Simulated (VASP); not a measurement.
Here is a VASP 6.6.1 calculation.

INCAR

```
  PREC = Accurate
  ENCUT = 520
  EDIFF = 1E-6
  ISMEAR = -1
  SIGMA = 0.05
  LREAL = False
  LASPH = True
  NELM = 100
  ALGO = Normal
  ISIF = 2
  LWAVE = False
  LCHARG = False
  GGA = PS
  NBANDS = 24
```

The input KPOINTS:

```
Automatic mesh
0
Gamma
  10 10 10
```

The input POSCAR:

```
CaF3
1.0
   -1.8994070000      1.8994070000      3.2226830000
    1.8994070000     -1.8994070000      3.2226830000
    1.8994070000      1.8994070000     -3.2226830000
Ca F
1 3
Direct
    0.0000000000      0.0000000000      0.0000000000
    0.5000000000      0.5000000000      0.0000000000
    0.2500000000      0.7500000000      0.5000000000
    0.7500000000      0.2500000000      0.5000000000
```

Potentials or basis: VASP PAW PBE potentials, release 64 (Ca_sv, F).

The run is started by

```console
$ cat potpaw_PBE.64/Ca_sv/POTCAR potpaw_PBE.64/F/POTCAR > POTCAR
$ mpirun -np 1 vasp_std > vasp.out
```

**Question.** What does it give for the pressure?

**Answer.** -3.7 GPa.

Stress tensor (GPa, compression positive):
```
-3.29  0.00  0.00
 0.00 -3.29  0.00
 0.00  0.00 -4.43
```

Caveat: the PAW data sets were made with another functional, which shifts forces and pressure a little; an odd number of electrons without spin polarisation forces a metal; a magnetic or distorted state may lie lower.

Timing: the PBEsol single point behind this (4 atoms in its input) needed 44 s (wall time) on one MPI rank of Intel Xeon 6975P-C (Granite Rapids). The host was shared with other jobs.
